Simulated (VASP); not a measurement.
# TePb in VASP: notebook

The runs below take TePb through single point, with LDA.

Program: VASP 6.6.1. These are calculated values, not measurements. Logs are shortened: lines on timing, memory, paths and dates and some standing lists are left out, and cuts for length are marked.

## (1) The cell of the first run

Symmetry: Fm-3m, No. 225, cubic system. Conventional cell: a = 6.382 Å, b = 6.382 Å, c = 6.382 Å, α = 90.00°, β = 90.00°, γ = 90.00°. Te (site symmetry m-3m) has 6 Pb at 3.19 Å within 4.2 Å. Within 4.2 Å of Pb (site symmetry m-3m) lie 6 Te at 3.19 Å.

## (2) Single point, LDA

File INCAR:

```
SYSTEM = TePb
PREC = Accurate ; ENCUT = 500
EDIFF = 1E-6 ; ISMEAR = 0
SIGMA = 0.01 ; LREAL = .FALSE.
LASPH = .TRUE. ; NELM = 120
ALGO = Normal ; ISIF = 2
LWAVE = .FALSE. ; LCHARG = .FALSE.
GGA = CA ; NBANDS = 17
GGA_COMPAT = .FALSE.
```

File KPOINTS:

```
regular mesh
0
G
  6 6 6
  0 0 0
```

File POSCAR:

```
TePb
1.0
    3.1909121651      3.1909121651      0.0000000000
   -3.1909121651      3.1909121651      0.0000000000
    0.0000000000      3.1909121651      3.1909121651
Te Pb
1 1
Direct
    0.5000000000      0.5000000000      0.0000000000
    0.0000000000      0.0000000000      0.0000000000
```

Potentials or basis: VASP PAW LDA potentials, release 64 (Te, Pb_d).

Started as:

```bash
$ cat potpaw_LDA.64/Te/POTCAR potpaw_LDA.64/Pb_d/POTCAR > POTCAR
$ mpirun -np 1 vasp_std > vasp.out
```

OUTCAR:

```text
SYSTEM = TePb
   PREC = Accurate
   ENCUT = 500
   EDIFF = 1E-6
   ISMEAR = 0
   LREAL = .FALSE.
   LASPH = .TRUE.
   NELM = 120
   ISIF = 2
   GGA = CA

 ion  position               nearest neighbor table
   1  0.500  0.500  0.000-   2 3.19   2 3.19   2 3.19   2 3.19   2 3.19   2 3.19
   2  0.000  0.000  0.000-   1 3.19   1 3.19   1 3.19   1 3.19   1 3.19   1 3.19

  LATTYP: Found a face centered cubic cell.
 ALAT       =     6.3818243302

  Lattice vectors:

 A1 = (   0.0000000000,   3.1909121651,   3.1909121651)
 A2 = (   3.1909121651,   0.0000000000,   3.1909121651)
 A3 = (   3.1909121651,   3.1909121651,   0.0000000000)

Analysis of symmetry for initial positions (statically):
=====================================================================
 Subroutine PRICEL returns:
 Original cell was already a primitive cell.

 Routine SETGRP: Setting up the symmetry group for a
 face centered cubic supercell.

 Subroutine GETGRP returns: Found 48 space group operations
 (whereof 48 operations were pure point group operations)
 out of a pool of 48 trial point group operations.

The static configuration has the point symmetry O_h .

Analysis of symmetry for dynamics (positions and initial velocities):
=====================================================================
 Subroutine PRICEL returns:
 Original cell was already a primitive cell.

 Routine SETGRP: Setting up the symmetry group for a
 face centered cubic supercell.

 Subroutine GETGRP returns: Found 48 space group operations
 (whereof 48 operations were pure point group operations)
 out of a pool of 48 trial point group operations.

The dynamic configuration has the point symmetry O_h .

 Subroutine INISYM returns: Found 48 space group operations
 (whereof 48 operations are pure point group operations),
 and found     1 'primitive' translations

----------------------------------------------------------------------------------------

                                     Primitive cell

  volume of cell :      64.9792

  direct lattice vectors                    reciprocal lattice vectors
     3.190912165  3.190912165  0.000000000     0.156695006  0.156695006 -0.156695006
    -3.190912165  3.190912165  0.000000000    -0.156695006  0.156695006 -0.156695006
     0.000000000  3.190912165  3.190912165     0.000000000  0.000000000  0.313390011

  length of vectors
     4.512631260  4.512631260  4.512631260     0.271403711  0.271403711  0.313390011

  position of ions in fractional coordinates (direct lattice)
     0.500000000  0.500000000  0.000000000
     0.000000000  0.000000000  0.000000000

  ion indices of the primitive-cell ions
   primitive index   ion index
                 1           1
                 2           2

----------------------------------------------------------------------------------------

 KPOINTS: regular mesh

Automatic generation of k-mesh.
 Grid dimensions read from file:
 generate k-points for:    6    6    6

 Generating k-lattice:

  Cartesian coordinates                     Fractional coordinates (reciprocal lattice)
     0.026115834  0.026115834 -0.026115834     0.166666667  0.000000000  0.000000000
    -0.026115834  0.026115834 -0.026115834     0.000000000  0.166666667  0.000000000
     0.000000000  0.000000000  0.052231669     0.000000000  0.000000000  0.166666667

  Length of vectors
     0.045233952  0.045233952  0.052231669

  Shift w.r.t. Gamma in fractional coordinates (k-lattice)
     0.000000000  0.000000000  0.000000000

 Subroutine IBZKPT returns following result:
 ===========================================

 Found     16 irreducible k-points:

 Following reciprocal coordinates:
            Coordinates               Weight
  0.000000  0.000000  0.000000      1.000000
  0.166667  0.000000  0.000000      8.000000
  0.333333  0.000000  0.000000      8.000000
  0.500000  0.000000  0.000000      4.000000
  0.166667  0.166667  0.000000     12.000000
  0.333333  0.166667  0.000000     24.000000
[... 8 lines left out ...]
  0.500000  0.333333  0.166667     24.000000
  0.500000  0.500000  0.166667     12.000000
   k-points           NKPTS =     16   k-points in BZ     NKDIM =     16   number of bands    NBANDS=     17
   number of dos      NEDOS =    301   number of ions     NIONS =      2
   total plane-waves  NPLWV =  46656
   dimension x,y,z NGX =    36 NGY =   36 NGZ =   36
   dimension x,y,z NGXF=    72 NGYF=   72 NGZF=   72
   ions per type =               1   1
   NGX,Y,Z   is equivalent  to a cutoff of  13.26, 13.26, 13.26 a.u.
   NGXF,Y,Z  is equivalent  to a cutoff of  26.52, 26.52, 26.52 a.u.
 SYSTEM =  TePb
   PREC   = accura    normal or accurate (medium, high low for compatibility)
   ISTART =      0    job   : 0-new  1-cont  2-samecut
   ICHARG =      2    charge: 1-file 2-atom 10-const
   ISPIN  =      1    spin polarized calculation?
   LNONCOLLINEAR =      F non collinear calculations
   LSORBIT =      F    spin-orbit coupling
   LASPH  =      T    aspherical Exc in radial PAW
   ENCUT  =  500.0 eV  36.75 Ry    6.06 a.u.   8.23  8.23  8.23*2*pi/ulx,y,z
   NELM   =    120;   NELMIN=  2; NELMDL= -5     # of ELM steps
   EDIFF  = 0.1E-05   stopping-criterion for ELM
   LREAL  =      F    real-space projection
   EDIFFG = 0.1E-04   stopping-criterion for IOM
   NSW    =      0    number of steps for IOM
   IBRION =     -1    ionic relax: 0-MD 1-quasi-New 2-CG
   NFREE  =      0    steps in history (QN), initial steepest desc. (CG)
   ISIF   =      2    stress and relaxation
   ISYM   =      2    0-nonsym 1-usesym 2-fastsym
   POTIM  = 0.5000    time-step for ionic-motion
   TEBEG  =    0.0;   TEEND  =   0.0 temperature during run
   PSTRESS=    0.0 pullay stress
   NELECT =      20.0000    total number of electrons
   NUPDOWN=      -1.0000    fix difference up-down
   EMIN   =  10.00;   EMAX   =-10.00  energy-range for DOS
   EFERMI =   0.00;   METHOD = LEGACY
   ISMEAR =     0;   SIGMA  =   0.01  broadening in eV -4-tet -1-fermi 0-gaus
   EFERMI_NEDOS =   21; number of points for ismear=-14 and -15
   IALGO  =     38    algorithm
   IMIX   =      4    mixing-type and parameters
     AMIX     =   0.40;   BMIX     =  1.00
     AMIX_MAG =   1.60;   BMIX_MAG =  1.00
  volume/ion in A,a.u.               =      32.49       219.25
  Fermi-wavevector in a.u.,A,eV,Ry     =   1.105333  2.088777 16.623082  1.221762
  Thomas-Fermi vector in A             =   2.241819
   LORBIT       =      0    0 simple, 1 ext, 2 COOP (PROOUT), +10 PAW based schemes
   GGA     = CA    functional components
   LHFCALC =     F    Hartree Fock is set to
   AEXX    =    0.0000 exact exchange contribution
   IVDW    =     0    specifies the selected vdW correction
   LEPSILON=     F    determine dielectric tensor
   LRPA    =     F    only Hartree local field effects (RPA)
 non-spin polarized calculation
 Gauss-broadening in eV      SIGMA  =   0.01
  energy-cutoff  :      500.00
  volume of cell :       64.98
 maximum number of plane-waves:      1676
 NGX is ok and might be reduce to    36

 number of electron      19.9999999 magnetization

 Free energy of the ion-electron system (eV)
  ---------------------------------------------------
  ext. energy  EPLUGINS =         0.00000000
  ---------------------------------------------------
  free energy    TOTEN  =        -8.77568255 eV

  energy without entropy =       -8.77568255  energy(sigma->0) =       -8.77568255

 E-fermi :   6.0135     XC(G=0):  -9.7398

 val. band max:        5.9204295973   @ k =   0.5000   0.0000   0.0000
 cond. band min:       6.4756917835   @ k =   0.5000   0.0000   0.0000
 fundamental gap:      0.5552621862
 Fermi energy:         6.0135299788

 k-point     1 :       0.0000    0.0000    0.0000
  band No.  band energies     occupation
      1     -10.8280      2.00000
      2     -10.8280      2.00000
      3     -10.8110      2.00000
      4     -10.8110      2.00000
      5     -10.8110      2.00000
      6      -6.4607      2.00000
[... 9 lines left out ...]
     16      11.6073      0.00000
     17      13.0454      0.00000

 k-point     2 :       0.1667    0.0000    0.0000
  band No.  band energies     occupation
      1     -10.8319      2.00000
      2     -10.8319      2.00000
      3     -10.8103      2.00000
      4     -10.8066      2.00000
      5     -10.8066      2.00000
      6      -6.2114      2.00000
[... 9 lines left out ...]
     16      12.1266      0.00000
     17      14.8394      0.00000

 k-point     3 :       0.3333    0.0000    0.0000
  band No.  band energies     occupation
      1     -10.8411      2.00000
      2     -10.8411      2.00000
      3     -10.8092      2.00000
      4     -10.7962      2.00000
      5     -10.7962      2.00000
      6      -5.5257      2.00000
[... 9 lines left out ...]
     16      13.5112      0.00000
     17      17.0190      0.00000

 k-point     4 :       0.5000    0.0000    0.0000
  band No.  band energies     occupation
      1     -10.8459      2.00000
      2     -10.8459      2.00000
      3     -10.8089      2.00000
      4     -10.7909      2.00000
      5     -10.7909      2.00000
      6      -4.9241      2.00000
[... 9 lines left out ...]
     16      15.1181      0.00000
     17      15.1738      0.00000
[... 183 lines left out ...]
      1     -10.8695      2.00000
      2     -10.8303      2.00000
      3     -10.8111      2.00000
      4     -10.7931      2.00000
      5     -10.7885      2.00000
      6      -5.0138      2.00000
[... 9 lines left out ...]
     16      14.9294      0.00000
     17      15.4951      0.00000

 k-point    15 :       0.5000    0.3333    0.1667
  band No.  band energies     occupation
      1     -10.8736      2.00000
      2     -10.8339      2.00000
      3     -10.8029      2.00000
      4     -10.7999      2.00000
      5     -10.7842      2.00000
      6      -4.5905      2.00000
[... 9 lines left out ...]
     16      16.1533      0.00000
     17      16.3406      0.00000

 k-point    16 :       0.5000    0.5000    0.1667
  band No.  band energies     occupation
      1     -10.8899      2.00000
      2     -10.8254      2.00000
      3     -10.8130      2.00000
      4     -10.7914      2.00000
      5     -10.7800      2.00000
      6      -4.5128      2.00000
[... 9 lines left out ...]
     16      16.7410      0.00000
     17      17.4705      0.00000

------------------------ aborting loop because EDIFF is reached ----------------------------------------

  FORCE on cell =-STRESS in cart. coord.  units (eV):
  Direction    XX          YY          ZZ          XY          YZ          ZX
  --------------------------------------------------------------------------------------
  -------------------------------------------------------------------------------------
  Total        0.0259686      0.0259686      0.0259686      0.0000000      0.0000000     -0.0000000
  in kB        0.6403019      0.6403019      0.6403019      0.0000000      0.0000000     -0.0000000
  external PRESSURE =       0.6403019 kB  Pullay stress =       0.0000000 kB

 VOLUME and BASIS-vectors are now :
 -----------------------------------------------------------------------------
  energy-cutoff  :      500.00
  volume of cell :       64.98
      direct lattice vectors                 reciprocal lattice vectors
     3.190912165  3.190912165  0.000000000     0.156695006  0.156695006 -0.156695006
    -3.190912165  3.190912165  0.000000000    -0.156695006  0.156695006 -0.156695006
     0.000000000  3.190912165  3.190912165     0.000000000  0.000000000  0.313390011

 POSITION                                       TOTAL-FORCE (eV/Angst)
 -----------------------------------------------------------------------------------
      0.00000      3.19091      0.00000        -0.000000     -0.000000      0.000000
      0.00000      0.00000      0.00000         0.000000      0.000000      0.000000
 -----------------------------------------------------------------------------------
    total drift:                                0.000000      0.000000     -0.000000

  FREE ENERGIE OF THE ION-ELECTRON SYSTEM (eV)
  ---------------------------------------------------
  free  energy   TOTEN  =        -8.7756825528 eV

  energy  without entropy=       -8.7756825528  energy(sigma->0) =       -8.77568255
```

It took 23 s on 1 thread of AMD EPYC 7R43 (Zen 3), shared host; peak memory 0.13 GiB.

What came out:

```
Free energy            : -8.7757 eV
Pressure               : 0.1 GPa
Band gap on the k mesh : 0.56 eV
```

Caveat: spin-orbit coupling is left out, which moves the levels of the heavy elements. A k mesh can miss the band edges.

## (3) Single point, LDA (in-plane strain -0.02, then relaxed in part)

File INCAR:

```
ALGO     = Normal         # electronic algorithm
EDIFF    = 1E-6           # SCF threshold, eV
ENCUT    = 500            # plane-wave cutoff, eV
GGA      = CA             # functional
GGA_COMPAT= F            
ISIF     = 2              # what is computed and relaxed
ISMEAR   = 0              # smearing method
LASPH    = T              # aspherical terms in the spheres
LCHARG   = F              # write CHGCAR
LREAL    = F              # projectors in reciprocal space
LWAVE    = F              # write WAVECAR
NBANDS   = 17             # bands
NELM     = 120            # most SCF steps
PREC     = Accurate       # precision mode
SIGMA    = 0.01           # smearing width, eV
```

File KPOINTS:

```
k-points
0
Gamma
  6 6 6
```

File POSCAR:

```
TePb
1.0
    3.1270939218      3.1270939218      0.0000000000
   -3.1270939218      3.1270939218      0.0000000000
    0.0000000000      3.1270939218      3.1962231779
Te Pb
1 1
Direct
    0.5000000000      0.5000000000      0.0000000000
    0.0000000000      0.0000000000      0.0000000000
```

Potentials or basis: VASP PAW LDA potentials, release 64 (Te, Pb_d).

Started as:

```bash
$ cat potpaw_LDA.64/Te/POTCAR potpaw_LDA.64/Pb_d/POTCAR > POTCAR
$ mpirun -np 1 vasp_std > vasp.out
```

It took 35 s on 1 thread of AMD EPYC 7R43 (Zen 3), shared host; peak memory 0.14 GiB.

The run converged. Its results:

| Item | Value |
| --- | --- |
| Free energy | -8.7489 eV |
| Pressure | 2.2 GPa |
| Band gap on the k mesh | 0.43 eV |

Stress tensor (GPa, compression positive):
```
3.33 0.00 0.00
0.00 3.33 0.00
0.00 0.00 0.05
```

Levels at points of the mesh, in eV from the valence-band top:
```
           k point  band 7  band 8  band 9  band 10  band 11  band 12  band 13  band 14
(0.00, 0.00, 0.00)   -5.51   -1.76   -1.76    -1.54     3.67     4.21     4.21     5.48
(0.50, 0.00, 0.00)   -9.12   -1.19   -1.11     0.00     0.43     0.93     1.02     8.35
(0.50, 0.50, 0.00)   -7.58   -5.20   -3.45    -3.20     2.85     5.31     5.89     7.12
(0.00, 0.00, 0.50)   -7.39   -5.16   -3.27    -3.27     2.93     5.69     5.69     6.80
```

Caveat: the cell differs from its parent crystal (in-plane strain -0.02, then relaxed in part); spin-orbit coupling is left out, which moves the levels of the heavy elements. A k mesh can miss the band edges.
